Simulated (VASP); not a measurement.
V:

```
CELL_PARAMETERS angstrom
-1.49861 1.49861 1.49861
1.49861 -1.49861 1.49861
1.49861 1.49861 -1.49861
ATOMIC_POSITIONS crystal
V 0.00000 0.00000 0.00000
```

```yaml
Program: VASP 6.6.1
Task: relaxation of cell and atoms
Functional: PBE
Dispersion: D3(BJ)
Potentials_or_basis: VASP PAW PBE potentials, release 64 (V_sv)
Cutoff: 500 eV
k_mesh: 20 × 20 × 20
Occupations: gaussian, width 0.1 eV
Spin: no spin polarisation
```

At the start: pressure -8.4 GPa; volume 13.46 Å³/atom.

Problem. Where does the relaxation end?

Solution. Over 4 steps the energy falls by 16.1 meV/atom and the volume is 12.86 Å³/atom (-4.4 %); space group Im-3m (No. 229, to 0.1 Å) before and after.

The path:
```tsv
step	energy change (eV)	largest force (eV/Å)	pressure (GPa)	volume (Å³)
1	0.0000	0.0000	-8.36	13.46
2	0.0121	0.0000	12.97	12.14
3	-0.0161	0.0000	-0.12	12.88
4	-0.0161	0.0000	0.06	12.86
```

Final structure:
```xyz
1
Lattice="-1.4761 1.4761 1.4761 1.4761 -1.4761 1.4761 1.4761 1.4761 -1.4761" Properties=species:S:1:pos:R:3 pbc="T T T"
V     0.0000    0.0000    2.9521
```

Time and hardware: the PBE+D3(BJ) cell relaxation behind this took 59 s on one MPI rank of Intel Xeon 8481C. The command was `mpirun -np 1 vasp_std > vasp.out`. The host was shared with other jobs.
